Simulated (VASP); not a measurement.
# SiO3 in VASP: further runs

The runs below take SiO3 through single point, relaxation of cell and atoms, with PBE.

Program: VASP 6.6.1. These are calculated values, not measurements. Logs are shortened: lines on timing, memory, paths and dates and some standing lists are left out, and cuts for length are marked.

### 1 The cell of the first run

The typed cell holds 8 atoms: a = 4.930 Å, b = 4.930 Å, c = 4.930 Å, α = 59.39°, β = 59.39°, γ = 59.39°.

The cell was generated, and may not be a known phase.

### 2 Single point, PBE

File INCAR:

```
PREC     = Accurate       # precision mode
ENCUT    = 600            # plane-wave cutoff, eV
EDIFF    = 1E-6           # SCF threshold, eV
ISMEAR   = 0              # smearing method
SIGMA    = 0.2            # smearing width, eV
LREAL    = False          # projectors in reciprocal space
LASPH    = True           # aspherical terms in the spheres
NELM     = 120            # most SCF steps
ALGO     = Normal         # electronic algorithm
ISIF     = 2              # what is computed and relaxed
LWAVE    = False          # write WAVECAR
LCHARG   = True           # write CHGCAR
GGA      = PE             # functional
LELF     = True           # ELF
LVHAR    = True         
NBANDS   = 32             # bands
GGA_COMPAT= False
```

File KPOINTS:

```
regular mesh
0
Gamma
  4 4 4
```

File POSCAR:

```
SiO3
1.0
    2.4418740619      1.4098166469      4.0435521410
   -2.4418740619      1.4098166469      4.0435521410
    0.0000000000     -2.8196332939      4.0435521410
Si O
2 6
Direct
    0.5000000000      0.5000000000      0.5000000000
    0.0000000000      0.0000000000      0.0000000000
    0.7499650069      0.7500349931      0.2500000000
    0.2500000000      0.7499650069      0.7500349931
    0.7500349931      0.2500000000      0.7499650069
    0.2500349931      0.2499650069      0.7500000000
    0.7500000000      0.2500349931      0.2499650069
    0.2499650069      0.7500000000      0.2500349931
```

Potentials or basis: VASP PAW PBE potentials, release 64 (Si, O).

Started as:

```
$ cat potpaw_PBE.64/Si/POTCAR potpaw_PBE.64/O/POTCAR > POTCAR
$ mpirun -np 1 vasp_std > vasp.out
```

OUTCAR:

```text
PREC = Accurate
   ENCUT = 600
   EDIFF = 1E-6
   ISMEAR = 0
   LREAL = False
   LASPH = True
   NELM = 120
   ISIF = 2
   GGA = PE

 ion  position               nearest neighbor table
   1  0.500  0.500  0.500-   3 1.73   6 1.73   4 1.73   7 1.73   5 1.73   8 1.73
   2  0.000  0.000  0.000-   3 1.73   6 1.73   5 1.73   8 1.73   7 1.73   4 1.73
   3  0.750  0.750  0.250-   1 1.73   2 1.73
   4  0.250  0.750  0.750-   1 1.73   2 1.73
   5  0.750  0.250  0.750-   2 1.73   1 1.73
   6  0.250  0.250  0.750-   1 1.73   2 1.73
   7  0.750  0.250  0.250-   1 1.73   2 1.73
   8  0.250  0.750  0.250-   2 1.73   1 1.73

  LATTYP: Found a trigonal (rhomboedric) cell.
 ALAT       =     4.9295685236
 COS(alpha) =     0.5092518136

  Lattice vectors:

 A1 = (   2.4418740619,   1.4098166469,   4.0435521410)
 A2 = (  -2.4418740619,   1.4098166469,   4.0435521410)
 A3 = (   0.0000000000,  -2.8196332939,   4.0435521410)

Analysis of symmetry for initial positions (statically):
=====================================================================
 Subroutine PRICEL returns:
 Original cell was already a primitive cell.

 Routine SETGRP: Setting up the symmetry group for a
 trigonal (rhombohedral) supercell.

 Subroutine GETGRP returns: Found 12 space group operations
 (whereof  6 operations were pure point group operations)
 out of a pool of 12 trial point group operations.

The static configuration has the point symmetry S_6 .
 The point group associated with its full space group is D_3d.

Analysis of symmetry for dynamics (positions and initial velocities):
=====================================================================
 Subroutine PRICEL returns:
 Original cell was already a primitive cell.

 Routine SETGRP: Setting up the symmetry group for a
 trigonal (rhombohedral) supercell.

 Subroutine GETGRP returns: Found 12 space group operations
 (whereof  6 operations were pure point group operations)
 out of a pool of 12 trial point group operations.

The dynamic configuration has the point symmetry S_6 .
 The point group associated with its full space group is D_3d.

 Subroutine INISYM returns: Found 12 space group operations
 (whereof  6 operations are pure point group operations),
 and found     1 'primitive' translations

----------------------------------------------------------------------------------------

                                     Primitive cell

  volume of cell :      83.5219

  direct lattice vectors                    reciprocal lattice vectors
     2.441874062  1.409816647  4.043552141     0.204760765  0.118218683  0.082435770
    -2.441874062  1.409816647  4.043552141    -0.204760765  0.118218683  0.082435770
     0.000000000 -2.819633294  4.043552141     0.000000000 -0.236437365  0.082435770

  length of vectors
     4.929568524  4.929568524  4.929568524     0.250396254  0.250396254  0.250396254

  position of ions in fractional coordinates (direct lattice)
     0.500000000  0.500000000  0.500000000
     0.000000000  0.000000000  0.000000000
     0.749965007  0.750034993  0.250000000
     0.250000000  0.749965007  0.750034993
     0.750034993  0.250000000  0.749965007
     0.250034993  0.249965007  0.750000000
     0.750000000  0.250034993  0.249965007
     0.249965007  0.750000000  0.250034993

  ion indices of the primitive-cell ions
   primitive index   ion index
                 1           1
                 2           2
                 3           3
                 4           4
                 5           5
                 6           6
                 7           7
                 8           8

----------------------------------------------------------------------------------------

 KPOINTS: regular mesh

Automatic generation of k-mesh.
 Grid dimensions read from file:
 generate k-points for:    4    4    4

 Generating k-lattice:

  Cartesian coordinates                     Fractional coordinates (reciprocal lattice)
     0.051190191  0.029554671  0.020608942     0.250000000 -0.000000000  0.000000000
    -0.051190191  0.029554671  0.020608942    -0.000000000  0.250000000  0.000000000
     0.000000000 -0.059109341  0.020608942    -0.000000000 -0.000000000  0.250000000

  Length of vectors
     0.062599063  0.062599063  0.062599063

  Shift w.r.t. Gamma in fractional coordinates (k-lattice)
     0.000000000  0.000000000  0.000000000

 Subroutine IBZKPT returns following result:
 ===========================================

 Found     13 irreducible k-points:

 Following reciprocal coordinates:
            Coordinates               Weight
  0.000000  0.000000  0.000000      1.000000
  0.250000 -0.000000  0.000000      6.000000
  0.500000 -0.000000  0.000000      3.000000
  0.250000  0.250000  0.000000      6.000000
  0.500000  0.250000  0.000000     12.000000
 -0.250000  0.250000  0.000000      6.000000
  0.500000  0.500000  0.000000      3.000000
  0.250000  0.250000  0.250000      2.000000
  0.500000  0.250000  0.250000      6.000000
 -0.250000  0.250000  0.250000      6.000000
  0.500000  0.500000  0.250000      6.000000
 -0.250000  0.500000  0.250000      6.000000
  0.500000  0.500000  0.500000      1.000000
   k-points           NKPTS =     13   k-points in BZ     NKDIM =     13   number of bands    NBANDS=     32
   number of dos      NEDOS =    301   number of ions     NIONS =      8
   total plane-waves  NPLWV =  64000
   dimension x,y,z NGX =    40 NGY =   40 NGZ =   40
   dimension x,y,z NGXF=    80 NGYF=   80 NGZF=   80
   ions per type =               2   6
   NGX,Y,Z   is equivalent  to a cutoff of  13.49, 13.49, 13.49 a.u.
   NGXF,Y,Z  is equivalent  to a cutoff of  26.98, 26.98, 26.98 a.u.
 SYSTEM =  unknown system
   PREC   = accura    normal or accurate (medium, high low for compatibility)
   ISTART =      0    job   : 0-new  1-cont  2-samecut
   ICHARG =      2    charge: 1-file 2-atom 10-const
   ISPIN  =      1    spin polarized calculation?
   LNONCOLLINEAR =      F non collinear calculations
   LSORBIT =      F    spin-orbit coupling
   LASPH  =      T    aspherical Exc in radial PAW
   ENCUT  =  600.0 eV  44.10 Ry    6.64 a.u.   9.85  9.85  9.85*2*pi/ulx,y,z
   NELM   =    120;   NELMIN=  2; NELMDL= -5     # of ELM steps
   EDIFF  = 0.1E-05   stopping-criterion for ELM
   LREAL  =      F    real-space projection
   EDIFFG = 0.1E-04   stopping-criterion for IOM
   NSW    =      0    number of steps for IOM
   IBRION =     -1    ionic relax: 0-MD 1-quasi-New 2-CG
   NFREE  =      0    steps in history (QN), initial steepest desc. (CG)
   ISIF   =      2    stress and relaxation
   ISYM   =      2    0-nonsym 1-usesym 2-fastsym
   POTIM  = 0.5000    time-step for ionic-motion
   TEBEG  =    0.0;   TEEND  =   0.0 temperature during run
   PSTRESS=    0.0 pullay stress
   NELECT =      44.0000    total number of electrons
   NUPDOWN=      -1.0000    fix difference up-down
   EMIN   =  10.00;   EMAX   =-10.00  energy-range for DOS
   EFERMI =   0.00;   METHOD = LEGACY
   ISMEAR =     0;   SIGMA  =   0.20  broadening in eV -4-tet -1-fermi 0-gaus
   EFERMI_NEDOS =   21; number of points for ismear=-14 and -15
   IALGO  =     38    algorithm
   IMIX   =      4    mixing-type and parameters
     AMIX     =   0.40;   BMIX     =  1.00
     AMIX_MAG =   1.60;   BMIX_MAG =  1.00
  volume/ion in A,a.u.               =      10.44        70.45
  Fermi-wavevector in a.u.,A,eV,Ry     =   1.322185  2.498568 23.785351  1.748174
  Thomas-Fermi vector in A             =   2.451885
   LORBIT       =      0    0 simple, 1 ext, 2 COOP (PROOUT), +10 PAW based schemes
   GGA     = PE    functional components
   LHFCALC =     F    Hartree Fock is set to
   AEXX    =    0.0000 exact exchange contribution
   IVDW    =     0    specifies the selected vdW correction
   LEPSILON=     F    determine dielectric tensor
   LRPA    =     F    only Hartree local field effects (RPA)
 non-spin polarized calculation
 Gauss-broadening in eV      SIGMA  =   0.20
  energy-cutoff  :      600.00
  volume of cell :       83.52
 maximum number of plane-waves:      2806
   NGX = 19   NGY = 19   NGZ = 19

 number of electron      44.0000004 magnetization

 Free energy of the ion-electron system (eV)
  ---------------------------------------------------
  ext. energy  EPLUGINS =         0.00000000
  ---------------------------------------------------
  free energy    TOTEN  =       -51.86414546 eV

  energy without entropy =      -51.73805712  energy(sigma->0) =      -51.80110129

 E-fermi :   2.1192     XC(G=0): -10.1519

 val. band max:        2.1175421623   @ k =   0.5000  -0.0000   0.0000
 cond. band min:       2.1221461232   @ k =  -0.2500   0.2500   0.0000
 fundamental gap:      0.0046039609
 Fermi energy:         2.1192224047

 k-point     1 :       0.0000    0.0000    0.0000
  band No.  band energies     occupation
      1     -18.1892      2.00000
      2     -15.5412      2.00000
      3     -15.4423      2.00000
      4     -15.4423      2.00000
      5     -14.2937      2.00000
      6     -14.2937      2.00000
[... 24 lines left out ...]
     31      16.3263      0.00000
     32      16.3281      0.00000

 k-point     2 :       0.2500   -0.0000    0.0000
  band No.  band energies     occupation
      1     -17.8945      2.00000
      2     -16.0266      2.00000
      3     -15.3861      2.00000
      4     -15.3093      2.00000
      5     -14.5240      2.00000
      6     -14.5069      2.00000
[... 24 lines left out ...]
     31      16.6368      0.00000
     32      17.1162      0.00000
[... 348 lines left out ...]
     31      16.8470      0.00000
     32      16.8470      0.00000

 k-point    13 :       0.5000    0.5000    0.5000
  band No.  band energies     occupation
      1     -17.1110      2.00000
      2     -17.1110      2.00000
      3     -14.9441      2.00000
      4     -14.9441      2.00000
      5     -14.9441      2.00000
      6     -14.9441      2.00000
[... 24 lines left out ...]
     31      16.9905      0.00000
     32      16.9918      0.00000

------------------------ aborting loop because EDIFF is reached ----------------------------------------

  FORCE on cell =-STRESS in cart. coord.  units (eV):
  Direction    XX          YY          ZZ          XY          YZ          ZX
  --------------------------------------------------------------------------------------
  -------------------------------------------------------------------------------------
  Total       -0.0642484     -0.0642484     -0.2357296      0.0000000      0.0000000      0.0000000
  in kB       -1.2324592     -1.2324592     -4.5219376      0.0000000      0.0000000      0.0000000
  external PRESSURE =      -2.3289520 kB  Pullay stress =       0.0000000 kB

 VOLUME and BASIS-vectors are now :
 -----------------------------------------------------------------------------
  energy-cutoff  :      600.00
  volume of cell :       83.52
      direct lattice vectors                 reciprocal lattice vectors
     2.441874062  1.409816647  4.043552141     0.204760765  0.118218683  0.082435770
    -2.441874062  1.409816647  4.043552141    -0.204760765  0.118218683  0.082435770
     0.000000000 -2.819633294  4.043552141     0.000000000 -0.236437365  0.082435770

 POSITION                                       TOTAL-FORCE (eV/Angst)
 -----------------------------------------------------------------------------------
      0.00000     -0.00000      6.06533        -0.000000      0.000000     -0.000000
      0.00000      0.00000      0.00000        -0.000000      0.000000     -0.000000
     -0.00017      1.40982      7.07622         0.000266     -0.000000      0.000000
     -1.22085     -0.70506      7.07622        -0.000133      0.000231     -0.000000
      1.22102     -0.70476      7.07622        -0.000133     -0.000231     -0.000000
      0.00017     -1.40982      5.05444        -0.000266      0.000000      0.000000
      1.22085      0.70506      5.05444         0.000133     -0.000231     -0.000000
     -1.22102      0.70476      5.05444         0.000133      0.000231     -0.000000
 -----------------------------------------------------------------------------------
    total drift:                                0.000000      0.000000     -0.000000

  FREE ENERGIE OF THE ION-ELECTRON SYSTEM (eV)
  ---------------------------------------------------
  free  energy   TOTEN  =       -51.8641454551 eV

  energy  without entropy=      -51.7380571163  energy(sigma->0) =      -51.80110129
```

Wall time 48 s (1 thread of Intel Xeon (Emerald Rapids), shared host); peak memory 0.24 GiB.

Results:

| Property | Result |
| --- | --- |
| Free energy | -51.8641 eV |
| Pressure | -0.2 GPa |
| Band gap on the k mesh | zero (bands 22 and 23 overlap by 1.29 eV) |

Stress tensor (GPa, compression positive):
```
-0.12  0.00  0.00
 0.00 -0.12  0.00
 0.00  0.00 -0.45
```

Levels at points of the mesh, in eV from the Fermi level:
```
           k point  band 18  band 19  band 20  band 21  band 22  band 23  band 24  band 25
(0.00, 0.00, 0.00)    -0.49    -0.43    -0.33    -0.33     0.94     0.94     0.94     6.44
(0.50, 0.00, 0.00)    -2.49    -0.05    -0.05     0.00     0.00     0.14     0.14     9.52
(0.50, 0.50, 0.00)    -1.72    -1.66    -1.62    -1.01    -0.47    -0.35     0.92    10.00
(0.50, 0.50, 0.50)    -2.53     0.04     0.04     0.04     0.04     0.18     0.18     9.58
```

Caveat: the k points lie up to 0.39 Å⁻¹ apart, too coarse for converged energies and pressures of a metal.

### 3 Single point, PBE

File INCAR:

```
PREC = Accurate
ENCUT = 600
EDIFF = 1E-6
ISMEAR = 0
SIGMA = 0.2
LREAL = F
LASPH = T
NELM = 120
ALGO = Normal
ISIF = 2
LWAVE = F
LCHARG = F
GGA = PE
NBANDS = 32
GGA_COMPAT = F
```

File KPOINTS:

```
Automatic mesh
0
Gamma
  4 4 4
```

File POSCAR:

```
SiO3
1.0
    2.4228202034      1.3988158949      4.1054176580
   -2.4228202034      1.3988158949      4.1054176580
    0.0000000000     -2.7976317949      4.1054176562
Si O
2 6
Direct
    0.5000000000      0.5000000000      0.5000000000
    0.0000000000      0.0000000000      0.0000000000
    0.2500000000      0.7502746979      0.7497253021
    0.7502746979      0.7497253021      0.2500000000
    0.7497253021      0.2500000000      0.7502746979
    0.7500000000      0.2497253021      0.2502746979
    0.2497253021      0.2502746979      0.7500000000
    0.2502746979      0.7500000000      0.2497253021
```

Potentials or basis: VASP PAW PBE potentials, release 64 (Si, O).

Started as:

```
$ cat potpaw_PBE.64/Si/POTCAR potpaw_PBE.64/O/POTCAR > POTCAR
$ mpirun -np 1 vasp_std > vasp.out
```

Run time: 50 s. Hardware: 1 thread of Intel Xeon 8481C, shared host; peak memory 0.24 GiB.

It converged, with:

```yaml
Free_energy: -51.8595 eV
Pressure: -0.3 GPa
Band_gap_on_the_k_mesh: zero (bands 22 and 23 overlap by 1.23 eV)
```

Stress tensor (GPa, compression positive):
```
 0.00  0.00  0.00
 0.00  0.00  0.00
 0.00  0.00 -0.77
```

Levels at points of the mesh, in eV from the Fermi level:
```csv
k point,band 20,band 21,band 22,band 23,band 24,band 25
"(0.00, 0.00, 0.00)",-0.25,-0.25,0.93,0.93,0.94,6.42
"(0.50, 0.00, 0.00)",-0.13,-0.04,-0.04,0.17,0.17,9.46
"(0.50, 0.50, 0.00)",-1.59,-1.02,-0.59,-0.25,0.92,9.97
"(0.50, 0.50, 0.50)",0.10,0.10,0.10,0.24,0.24,9.63
```

Caveat: the k points lie up to 0.40 Å⁻¹ apart, too coarse for converged energies and pressures of a metal.

### 4 Relaxation of cell and atoms, PBE

File INCAR:

```
PREC     = Accurate       # precision mode
ENCUT    = 600            # plane-wave cutoff, eV
EDIFF    = 1E-7           # SCF threshold, eV
ISMEAR   = 0              # smearing method
SIGMA    = 0.2            # smearing width, eV
LREAL    = False          # projectors in reciprocal space
LASPH    = True           # aspherical terms in the spheres
NELM     = 120            # most SCF steps
ALGO     = Normal         # electronic algorithm
ISIF     = 3              # what is computed and relaxed
LWAVE    = False          # write WAVECAR
LCHARG   = False          # write CHGCAR
GGA      = PE             # functional
IBRION   = 2              # ionic algorithm
NSW      = 36             # ionic steps
EDIFFG   = -0.08          # ionic threshold
GGA_COMPAT= False        
NELMIN   = 4
```

File KPOINTS:

```
Automatic mesh
0
Gamma
  5 5 5
```

File POSCAR:

```
SiO3
1.0
    3.6712725700      0.0000000000      0.0000000000
    0.0000000000      3.6712725700      0.0000000000
    0.0000000000      0.0000000000      3.6712725700
Si O
1 3
Direct
    0.0000000000      0.0000000000      0.0000000000
    0.5000000000      0.0000000000      0.0000000000
    0.0000000000      0.5000000000      0.0000000000
    0.0000000000      0.0000000000      0.5000000000
```

Started as:

```
$ cat potpaw_PBE.64/Si/POTCAR potpaw_PBE.64/O/POTCAR > POTCAR
$ mpirun -np 1 vasp_std > vasp.out
```

It took 25 s on 1 thread of Intel Xeon 8481C, shared host; peak memory 0.16 GiB.

The run converged. Its results:

```
Free energy                           : -25.8804 eV
Relaxed volume                        : 10.48 Å³/atom
Relaxed cell                          : a = 3.474 Å, b = 3.474 Å, c = 3.474 Å, α = 90.00°, β = 90.00°, γ = 90.00°
Space group after relaxing (to 0.1 Å) : Pm-3m (No. 221)
Energy gained by relaxing             : 160.6 meV/atom
Ionic steps                           : 3
Pressure after relaxing               : -0.3 GPa
Band gap on the k mesh                : zero (bands 11 and 12 overlap by 1.08 eV)
```

The path:
| step | energy change (eV) | largest force (eV/Å) | pressure (GPa) | volume (Å³) |
| --- | --- | --- | --- | --- |
| 1 | 0.0000 | 0.0000 | -23.22 | 49.48 |
| 2 | -0.3353 | 0.0000 | 26.04 | 37.72 |
| 3 | -0.6425 | 0.0000 | -0.31 | 41.93 |

Final structure:
```
CELL_PARAMETERS angstrom
3.47408 0.00000 0.00000
0.00000 3.47408 0.00000
0.00000 0.00000 3.47408
ATOMIC_POSITIONS crystal
Si 0.00000 0.00000 0.00000
O 0.50000 0.00000 0.00000
O 0.00000 0.50000 0.00000
O 0.00000 0.00000 0.50000
```

Levels at points of the mesh, in eV from the Fermi level:
```csv
k point,band 8,band 9,band 10,band 11,band 12,band 13,band 14,band 15
"(0.00, 0.00, 0.00)",-0.51,-0.51,-0.32,-0.32,-0.32,6.42,8.96,14.24
```

Caveat: the volume moved by over 15 % at a fixed basis, so the end points are rough.

### 5 Overview

```tsv
task	cell	k mesh	gap on the mesh (eV)	pressure (GPa)
single point	a = 4.930 Å, angles 59.4°, 8 atoms, atomic positions A	4 × 4 × 4	none	-0.2
single point	a = 4.968 Å, angles 58.4°, 8 atoms, atomic positions B	4 × 4 × 4	none	-0.3
relaxation of cell and atoms	relaxed from a = 3.671 Å, 4 atoms, atomic positions C	5 × 5 × 5	none	-0.3
```

Alike in all rows: level PBE; potentials or basis VASP PAW PBE potentials, release 64 (Si, O); no spin polarisation; cutoff (eV) 600; smearing gaussian 0.2 eV.

Caveats: some runs use coarse meshes; the volume moved by over 15 % at a fixed basis, so the end points are rough (at least some runs).

Absolute energies hang on the potentials; compare differences alone.

The gap in the log of VASP goes by the Fermi energy; the results here count the filled bands.